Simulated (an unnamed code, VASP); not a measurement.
## C: VASP beside the unnamed code

```
C
1.0
     2.57278    0.00000    0.00000
    -1.28639    2.22809    0.00000
     0.00000    0.00000    7.17438
C
4
Direct
  0.00000 0.00000 0.01473
  0.00000 0.00000 0.51473
  0.33333 0.66667 0.99027
  0.66667 0.33333 0.49027
```

Alike in both runs: task single point; functional PBE; k mesh 21 × 21 × 6; occupations gaussian, width 0.1 eV; no spin polarisation.

|  | VASP | unnamed code |
| --- | --- | --- |
| version | VASP 6.6.1 | unnamed code |
| potentials or method | VASP PAW PBE potentials, release 64 (C) | scalar-relativistic, plane waves, PAW |
| plane-wave cutoff (eV) | 520 | 420 |
| valence electrons in the cell | 16 | 16 |

|  | VASP | unnamed code | unnamed code less VASP |
| --- | --- | --- | --- |
| gap on the k mesh at the Fermi level (eV) | none | none | - |
| pressure (GPa) | -26.8 | -27.1 | -0.30 |
| traceless stress, the component that is largest in VASP (GPa) | 24.41 | 24.75 | +0.341 |
| rms of the force components (eV/Å) | 1.660 | 1.666 | +0.0058 |

Atom by atom the forces differ by 0.006 eV/Å (rms over components). A gap of «none» marks a metal or a gap that the smearing closes.

Run times:

- unnamed code: 8.5 s of wall time on 1 thread (processor not recorded), started by `dft run input.yaml --threads 1 --pin off --max-ram 1331MiB --backend cpu --events-out ev --progress --plain --runs-dir out`.

Each run was timed once on a shared host, so it is rough. A time includes anything else that the run computed. The unnamed code was a development build.
